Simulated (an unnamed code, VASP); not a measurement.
## InP: VASP beside the unnamed code

```
In P
1.0
     0.00000    2.57080    2.57080
     2.57080    0.00000    2.57080
     2.57080    2.57080    0.00000
In P
1 1
Cartesian
  0.0000 0.0000 0.0000
  2.5708 2.5708 2.5708
```

Alike in both runs: task relaxation of cell and atoms; functional LDA; k mesh 14 × 14 × 14; occupations fermi-dirac, width 0.05 eV; no spin polarisation.

|  | VASP | unnamed code |
| --- | --- | --- |
| version | VASP 6.6.1 | unnamed code |
| potentials or method | VASP PAW LDA potentials, release 64 (In_d, P) | PAW with the unnamed code's default frozen-core files, scalar-relativistic |
| plane-wave cutoff (eV) | 600 | 420 |
| valence electrons in the cell | 18 | 18 |

```csv
,VASP,unnamed code,unnamed code less VASP
relaxed volume (Å³/atom),19.88,19.87,-0.013
relaxed length of the cell vector where the two differ most in proportion (Å),3.831,3.830,-0.0008
```

LDA's correlation is that of Perdew and Zunger in VASP and of Perdew and Wang (1992) in the unnamed code.

Noted on VASP's run: the volume moved by over 15 %.

Run times:

|  | VASP | unnamed code |
| --- | --- | --- |
| wall time | not given | 9.8 s |
| run on | 1 core | 1 thread |
| processor | Intel Xeon 8259CL | Intel Xeon 6975P-C (Granite Rapids) |
| launch command | `mpirun -np 1 vasp_std > vasp.out` | `dft run input.yaml --threads 1 --pin off --max-ram 2048MiB --backend cpu --events-out ev --progress --plain --runs-dir out` |

Each time is that of a single run on a shared host, so it is rough. The unnamed code's time covers its whole relaxation, of 7 steps. The unnamed code was a development build. These times show the scale of the cost.
